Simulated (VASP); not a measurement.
# Fe (Im-3m) in VASP: single point with RPBE

Aim: the single point of Fe with RPBE.

Program: VASP 6.6.1. These are calculated values, not measurements. Logs are shortened: lines on timing, memory, paths and dates and some standing lists are left out, and cuts for length are marked.

### 1 The cell of the first run

The structure is cubic, space group Im-3m (No. 229). The conventional cell has a = 2.782 Å, b = 2.782 Å, c = 2.782 Å, α = 90.00°, β = 90.00°, γ = 90.00°. Fe (site symmetry m-3m) has 14 Fe at 2.41 to 2.78 Å within 3.2 Å.

### 2 Single point, RPBE

File INCAR:

```
SYSTEM = Fe
PREC = Accurate
ENCUT = 690
EDIFF = 1E-6
ISMEAR = -1
SIGMA = 0.1
LREAL = .FALSE.
LASPH = .TRUE.
NELM = 120
ALGO = Normal
ISIF = 2
LWAVE = .FALSE.
LCHARG = .FALSE.
GGA = RP
NBANDS = 14
GGA_COMPAT = .FALSE.
```

File KPOINTS:

```
Automatic mesh
0
G
  15 15 15
  0 0 0
```

File POSCAR:

```
Fe
1.0
   -1.3911065625      1.3911065625      1.3911065625
    1.3911065625     -1.3911065625      1.3911065625
    1.3911065625      1.3911065625     -1.3911065625
Fe
1
Direct
    0.0000000000      0.0000000000      0.0000000000
```

Potentials or basis: VASP PAW PBE potentials, release 64 (Fe_sv).

On the command line:

```console
$ cat potpaw_PBE.64/Fe_sv/POTCAR > POTCAR
$ mpirun -np 1 vasp_std > vasp.out
```

OUTCAR:

```text
SYSTEM = Fe
   PREC = Accurate
   ENCUT = 690
   EDIFF = 1E-6
   ISMEAR = -1
   LREAL = .FALSE.
   LASPH = .TRUE.
   NELM = 120
   ISIF = 2
   GGA = RP

 ion  position               nearest neighbor table
   1  0.000  0.000  0.000-

  LATTYP: Found a body centered cubic cell.
 ALAT       =     2.7822131250

  Lattice vectors:

 A1 = (  -1.3911065625,   1.3911065625,   1.3911065625)
 A2 = (   1.3911065625,  -1.3911065625,   1.3911065625)
 A3 = (   1.3911065625,   1.3911065625,  -1.3911065625)

Analysis of symmetry for initial positions (statically):
=====================================================================
 Subroutine PRICEL returns:
 Original cell was already a primitive cell.

 Routine SETGRP: Setting up the symmetry group for a
 body centered cubic supercell.

 Subroutine GETGRP returns: Found 48 space group operations
 (whereof 48 operations were pure point group operations)
 out of a pool of 48 trial point group operations.

The static configuration has the point symmetry O_h .

Analysis of symmetry for dynamics (positions and initial velocities):
=====================================================================
 Subroutine PRICEL returns:
 Original cell was already a primitive cell.

 Routine SETGRP: Setting up the symmetry group for a
 body centered cubic supercell.

 Subroutine GETGRP returns: Found 48 space group operations
 (whereof 48 operations were pure point group operations)
 out of a pool of 48 trial point group operations.

The dynamic configuration has the point symmetry O_h .

 Subroutine INISYM returns: Found 48 space group operations
 (whereof 48 operations are pure point group operations),
 and found     1 'primitive' translations

----------------------------------------------------------------------------------------

                                     Primitive cell

  volume of cell :      10.7682

  direct lattice vectors                    reciprocal lattice vectors
    -1.391106563  1.391106563  1.391106563     0.000000000  0.359426095  0.359426095
     1.391106563 -1.391106563  1.391106563     0.359426095  0.000000000  0.359426095
     1.391106563  1.391106563 -1.391106563     0.359426095  0.359426095  0.000000000

  length of vectors
     2.409467245  2.409467245  2.409467245     0.508305259  0.508305259  0.508305259

  position of ions in fractional coordinates (direct lattice)
     0.000000000  0.000000000  0.000000000

  ion indices of the primitive-cell ions
   primitive index   ion index
                 1           1

----------------------------------------------------------------------------------------

 KPOINTS: Automatic mesh

Automatic generation of k-mesh.
 Grid dimensions read from file:
 generate k-points for:   15   15   15

 Generating k-lattice:

  Cartesian coordinates                     Fractional coordinates (reciprocal lattice)
     0.000000000  0.023961740  0.023961740     0.066666667  0.000000000  0.000000000
     0.023961740  0.000000000  0.023961740     0.000000000  0.066666667  0.000000000
     0.023961740  0.023961740  0.000000000     0.000000000  0.000000000  0.066666667

  Length of vectors
     0.033887017  0.033887017  0.033887017

  Shift w.r.t. Gamma in fractional coordinates (k-lattice)
     0.000000000  0.000000000  0.000000000

 Subroutine IBZKPT returns following result:
 ===========================================

 Found    120 irreducible k-points:

 Following reciprocal coordinates:
            Coordinates               Weight
  0.000000  0.000000  0.000000      1.000000
  0.066667  0.000000  0.000000     12.000000
  0.133333  0.000000  0.000000     12.000000
  0.200000  0.000000  0.000000     12.000000
  0.266667  0.000000  0.000000     12.000000
  0.333333  0.000000  0.000000     12.000000
[... 16 lines left out ...]
  0.333333  0.200000  0.000000     48.000000
  0.400000  0.200000  0.000000     24.000000
 [... further k-points ...]
   k-points           NKPTS =    120   k-points in BZ     NKDIM =    120   number of bands    NBANDS=     14
   number of dos      NEDOS =    301   number of ions     NIONS =      1
   total plane-waves  NPLWV =  13824
   dimension x,y,z NGX =    24 NGY =   24 NGZ =   24
   dimension x,y,z NGXF=    48 NGYF=   48 NGZF=   48
   ions per type =               1
   NGX,Y,Z   is equivalent  to a cutoff of  16.56, 16.56, 16.56 a.u.
   NGXF,Y,Z  is equivalent  to a cutoff of  33.12, 33.12, 33.12 a.u.
 SYSTEM =  Fe
   PREC   = accura    normal or accurate (medium, high low for compatibility)
   ISTART =      0    job   : 0-new  1-cont  2-samecut
   ICHARG =      2    charge: 1-file 2-atom 10-const
   ISPIN  =      1    spin polarized calculation?
   LNONCOLLINEAR =      F non collinear calculations
   LSORBIT =      F    spin-orbit coupling
   LASPH  =      T    aspherical Exc in radial PAW
   ENCUT  =  690.0 eV  50.71 Ry    7.12 a.u.   5.16  5.16  5.16*2*pi/ulx,y,z
   NELM   =    120;   NELMIN=  2; NELMDL= -5     # of ELM steps
   EDIFF  = 0.1E-05   stopping-criterion for ELM
   LREAL  =      F    real-space projection
   EDIFFG = 0.1E-04   stopping-criterion for IOM
   NSW    =      0    number of steps for IOM
   IBRION =     -1    ionic relax: 0-MD 1-quasi-New 2-CG
   NFREE  =      0    steps in history (QN), initial steepest desc. (CG)
   ISIF   =      2    stress and relaxation
   ISYM   =      2    0-nonsym 1-usesym 2-fastsym
   POTIM  = 0.5000    time-step for ionic-motion
   TEBEG  =    0.0;   TEEND  =   0.0 temperature during run
   PSTRESS=    0.0 pullay stress
   NELECT =      16.0000    total number of electrons
   NUPDOWN=      -1.0000    fix difference up-down
   EMIN   =  10.00;   EMAX   =-10.00  energy-range for DOS
   EFERMI =   0.00;   METHOD = LEGACY
   ISMEAR =    -1;   SIGMA  =   0.10  broadening in eV -4-tet -1-fermi 0-gaus
   EFERMI_NEDOS =   21; number of points for ismear=-14 and -15
   IALGO  =     38    algorithm
   IMIX   =      4    mixing-type and parameters
     AMIX     =   0.40;   BMIX     =  1.00
     AMIX_MAG =   1.60;   BMIX_MAG =  1.00
  volume/ion in A,a.u.               =      10.77        72.67
  Fermi-wavevector in a.u.,A,eV,Ry     =   1.868104  3.530205 47.481792  3.489813
  Thomas-Fermi vector in A             =   2.914435
   LORBIT       =      0    0 simple, 1 ext, 2 COOP (PROOUT), +10 PAW based schemes
   GGA     = RP    functional components
   LHFCALC =     F    Hartree Fock is set to
   AEXX    =    0.0000 exact exchange contribution
   IVDW    =     0    specifies the selected vdW correction
   LEPSILON=     F    determine dielectric tensor
   LRPA    =     F    only Hartree local field effects (RPA)
 non-spin polarized calculation
  energy-cutoff  :      690.00
  volume of cell :       10.77
 maximum number of plane-waves:       458
 NGX is ok and might be reduce to    24
   NGX = 11   NGY = 11   NGZ = 11

 number of electron      16.0000001 magnetization

 Free energy of the ion-electron system (eV)
  ---------------------------------------------------
  ext. energy  EPLUGINS =         0.00000000
  ---------------------------------------------------
  free energy    TOTEN  =        -7.38199172 eV

  energy without entropy =       -7.27519750  energy(sigma->0) =       -7.32859461

 E-fermi :  13.2300     XC(G=0): -13.9495

 val. band max:       13.2272927244   @ k =   0.3333   0.1333   0.0667
 cond. band min:      13.2441235805   @ k =   0.2000   0.1333   0.1333
 fundamental gap:      0.0168308561
 Fermi energy:        13.2300467319

 k-point     1 :       0.0000    0.0000    0.0000
  band No.  band energies     occupation
      1     -74.1305      2.00000
      2     -39.8076      2.00000
      3     -39.8076      2.00000
      4     -39.8076      2.00000
      5       4.3880      2.00000
      6      11.4965      2.00000
      7      11.4965      2.00000
      8      11.4965      2.00000
      9      13.1971      1.16340
     10      13.1971      1.16340
     11      37.9444      0.00000
     12      37.9444      0.00000
     13      37.9444      0.00000
     14      43.9816      0.00000

 k-point     2 :       0.0667    0.0000    0.0000
  band No.  band energies     occupation
      1     -74.1261      2.00000
      2     -39.8305      2.00000
      3     -39.8151      2.00000
      4     -39.8077      2.00000
      5       4.5798      2.00000
      6      11.4370      2.00000
      7      11.4884      2.00000
      8      11.6066      2.00000
      9      13.1350      1.44236
     10      13.2016      1.14112
     11      36.9822      0.00000
     12      37.7476      0.00000
     13      37.9088      0.00000
     14      43.3788      0.00000

 k-point     3 :       0.1333    0.0000    0.0000
  band No.  band energies     occupation
      1     -74.1138      2.00000
      2     -39.8937      2.00000
      3     -39.8359      2.00000
      4     -39.8078      2.00000
      5       5.1379      2.00000
      6      11.2716      2.00000
      7      11.4427      2.00000
      8      11.9261      2.00000
      9      13.0027      1.81324
     10      13.2173      1.06344
     11      34.7412      0.00000
     12      36.9789      0.00000
     13      37.8209      0.00000
     14      42.3972      0.00000
[... 324 lines left out ...]
 k-point    23 :       0.3333    0.2000    0.0000
  band No.  band energies     occupation
      1     -74.0249      2.00000
      2     -40.2474      2.00000
      3     -40.0301      2.00000
      4     -39.8570      2.00000
      5       9.2187      2.00000
      6      10.3162      2.00000
      7      11.1814      2.00000
      8      13.0989      1.57536
      9      13.6143      0.04198
     10      16.8211      0.00000
     11      22.8187      0.00000
     12      26.7982      0.00000
     13      33.3382      0.00000
     14      39.8544      0.00000

 k-point    24 :       0.4000    0.2000    0.0000
  band No.  band energies     occupation
      1     -74.0213      2.00000
      2     -40.2557      2.00000
      3     -40.0444      2.00000
      4     -39.8580      2.00000
      5       9.2302      2.00000
      6      10.3069      2.00000
      7      11.3186      2.00000
      8      13.1468      1.39378
      9      13.6579      0.02735
     10      17.6265      0.00000
     11      21.6051      0.00000
     12      26.5873      0.00000
     13      33.1318      0.00000
     14      39.9161      0.00000

 [... further k-points ...]

------------------------ aborting loop because EDIFF is reached ----------------------------------------

  FORCE on cell =-STRESS in cart. coord.  units (eV):
  Direction    XX          YY          ZZ          XY          YZ          ZX
  --------------------------------------------------------------------------------------
  -------------------------------------------------------------------------------------
  Total       -0.1161364     -0.1161364     -0.1161364     -0.0000000     -0.0000000      0.0000000
  in kB      -17.2797685    -17.2797685    -17.2797685     -0.0000000     -0.0000000      0.0000000
  external PRESSURE =     -17.2797685 kB  Pullay stress =       0.0000000 kB

 VOLUME and BASIS-vectors are now :
 -----------------------------------------------------------------------------
  energy-cutoff  :      690.00
  volume of cell :       10.77
      direct lattice vectors                 reciprocal lattice vectors
    -1.391106563  1.391106563  1.391106563     0.000000000  0.359426095  0.359426095
     1.391106563 -1.391106563  1.391106563     0.359426095  0.000000000  0.359426095
     1.391106563  1.391106563 -1.391106563     0.359426095  0.359426095  0.000000000

 POSITION                                       TOTAL-FORCE (eV/Angst)
 -----------------------------------------------------------------------------------
      0.00000      0.00000      0.00000         0.000000      0.000000      0.000000
 -----------------------------------------------------------------------------------
    total drift:                                0.000000      0.000000      0.000000

  FREE ENERGIE OF THE ION-ELECTRON SYSTEM (eV)
  ---------------------------------------------------
  free  energy   TOTEN  =        -7.3819917176 eV

  energy  without entropy=       -7.2751975035  energy(sigma->0) =       -7.32859461
```

It took 9.2 s on 1 thread of Intel Xeon 6975P-C (Granite Rapids), shared host; peak memory 0.15 GiB.

What came out:

```
Free energy            : -7.3820 eV
Pressure               : -1.7 GPa
Band gap on the k mesh : zero (bands 8 and 9 overlap by 1.82 eV)
```

Levels at points of the mesh, in eV from the Fermi level:
```
           k point  band 4  band 5  band 6  band 7  band 8  band 9  band 10  band 11  band 12  band 13
(0.00, 0.00, 0.00)  -53.04   -8.84   -1.73   -1.73   -1.73   -0.03    -0.03    24.71    24.71    24.71
```

Caveat: the PAW data sets were made with another functional, which shifts forces and pressure a little; the run has no spin polarisation.
